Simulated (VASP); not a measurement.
Here is a VASP 6.6.1 calculation.

Contents of INCAR:

```
PREC = Accurate
ENCUT = 520
EDIFF = 1E-6
ISMEAR = -1
SIGMA = 0.01
LREAL = F
LASPH = T
NELM = 120
ALGO = Normal
ISIF = 2
LWAVE = F
LCHARG = T
GGA = PE
LELF = T
LVHAR = T
NELECT = 178.0
NBANDS = 106
GGA_COMPAT = F
```

File KPOINTS:

```
regular mesh
0
Gamma
  1 1 1
```

Contents of POSCAR:

```
Hf8HO16
1.0
   -0.8929106200      5.2124939800      5.2775973300
    4.2687115500      0.0000000000      5.2725637200
    5.1616221700      5.2124939800     -0.0050336100
Hf O H
8 16 1
Direct
    0.4411829607      0.2817455476      0.0024570721
    0.9644629091      0.7612338528      0.4942512936
   -0.0039380824      0.7812874286      0.9480546644
    0.5189801995      0.2724646745      0.4447847505
    0.0570877789      0.2256649926      0.4949454725
    0.5505221986      0.7442886531      0.9883235114
    0.4980141359      0.7242518688      0.5497449639
    0.9938998066      0.2115911218      0.0609181022
    0.1254946269      0.8433592031      0.6220674835
    0.6200066729      0.3480547657      0.1155218504
    0.1118485484      0.4196872571      0.1327886645
    0.6131283515      0.9188361786      0.6261611373
    0.3654804010      0.6667237667      0.8874211899
    0.8622049142      0.1740394229      0.3868595500
    0.3878837848      0.0791254967      0.3620959783
    0.8830496451      0.5809861601      0.8773025078
    0.3100296656      0.0657120035     -0.0066629843
    0.8068222297      0.5244810914      0.5490730533
    0.0385426804      0.1233490292      0.8066504300
    0.5610063378      0.6324459948      0.2917106182
    0.2054159670      0.4519934941      0.4623436531
    0.6927358173      0.9857367721      0.9372282714
    0.4566925372      0.3938037522      0.6869208699
    0.9101006878      0.8907811950      0.2003673573
    0.1925967188      0.8339134164      0.2826111202
```

Potentials or basis: VASP PAW PBE potentials, release 64 (Hf_pv, O, H).

Launch:

```sh
$ cat potpaw_PBE.64/Hf_pv/POTCAR potpaw_PBE.64/O/POTCAR potpaw_PBE.64/H/POTCAR > POTCAR
$ mpirun -np 1 vasp_gam > vasp.out
```

Question: Estimate the largest force.

Answer: 0.411 eV/Å.

Forces in eV/Å, atoms in the order of the input:
```
Hf  -0.095 -0.029 -0.062
Hf   0.032 -0.024 -0.051
Hf   0.023 -0.051  0.050
Hf   0.039 -0.035  0.006
Hf   0.056  0.055  0.046
Hf  -0.098  0.026  0.128
Hf  -0.032  0.051 -0.068
Hf  -0.115  0.145 -0.064
O    0.087 -0.014 -0.009
O    0.043 -0.003 -0.026
O   -0.115  0.015 -0.019
O   -0.043 -0.043 -0.009
O   -0.069  0.056 -0.013
O    0.006 -0.017  0.001
O    0.057  0.011 -0.032
O    0.052  0.058 -0.026
O   -0.088  0.050  0.045
O   -0.024 -0.048 -0.002
O   -0.001  0.011  0.002
O    0.031 -0.126 -0.060
O   -0.054 -0.081  0.051
O   -0.035  0.044 -0.027
O   -0.007 -0.003  0.036
O   -0.044  0.039  0.019
H    0.394 -0.085  0.084
```

Caveat: the k points lie up to 1.11 Å⁻¹ apart, too coarse for converged energies, forces and pressures; the cell carries a net charge on a neutralising background, which shifts energy and pressure.

Time and hardware: the PBE single point behind this (25 atoms in its input) took 2.2 min on one MPI rank of AMD EPYC 7R13. The host was shared, so the time is rough.
